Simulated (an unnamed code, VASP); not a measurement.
Ti2Co: VASP beside the unnamed code

```
Ti Co
1.0
     0.00000    3.43425    3.43425
     3.43425    0.00000    3.43425
     3.43425    3.43425    0.00000
Ti Co
4 2
Direct
  0.12500 0.12500 0.12500
  0.62500 0.12500 0.12500
  0.12500 0.12500 0.62500
  0.12500 0.62500 0.12500
  0.50000 0.50000 0.50000
  0.75000 0.75000 0.75000
```

Alike in both runs: functional LDA; k mesh 10 × 10 × 10; occupations gaussian, width 0.2 eV; collinear spin.

The unnamed code relaxed the structure, and its values are those at the end. VASP's run is a single point on that final structure, the one shown.

```csv
,VASP,unnamed code
version,VASP 6.6.1,unnamed code
potentials or method,"VASP PAW LDA potentials, release 64 (Ti_sv, Co)","scalar-relativistic, plane waves, PAW"
plane-wave cutoff (eV),520,420
valence electrons in the cell,66,82
```

|  | VASP | unnamed code | unnamed code less VASP |
| --- | --- | --- | --- |
| gap on the k mesh at the Fermi level (eV) | none | none | - |
| pressure (GPa) | 0.0 | 0.0 | -0.01 |
| net moment per atom (μB) | 0.10 | 0.17 | +0.068 |
| size of the moment on the site where the two differ most (μB) | 0.30 | 0.53 | +0.230 |

LDA's correlation is that of Perdew and Zunger in VASP and of Perdew and Wang (1992) in the unnamed code. Site moments also hang on the region over which each program counts them. A gap of «none» marks a metal or a gap that the smearing closes. VASP's potentials hold 66 valence electrons a cell and the unnamed code's 82, so a difference there can come from the potentials and not from the codes.

Cost of the runs:

- unnamed code: 79 s of wall time on 2 threads of an Arm Neoverse V2, started by `dft run input.yaml --threads 2 --pin off --max-ram 6144MiB --backend cpu --events-out ev --progress --plain --runs-dir out`.

Each time is that of a single run on a host shared with other jobs, which can slow it. The unnamed code's time covers its whole relaxation, of 4 steps. The unnamed code was a development build. These times show the scale of the cost.
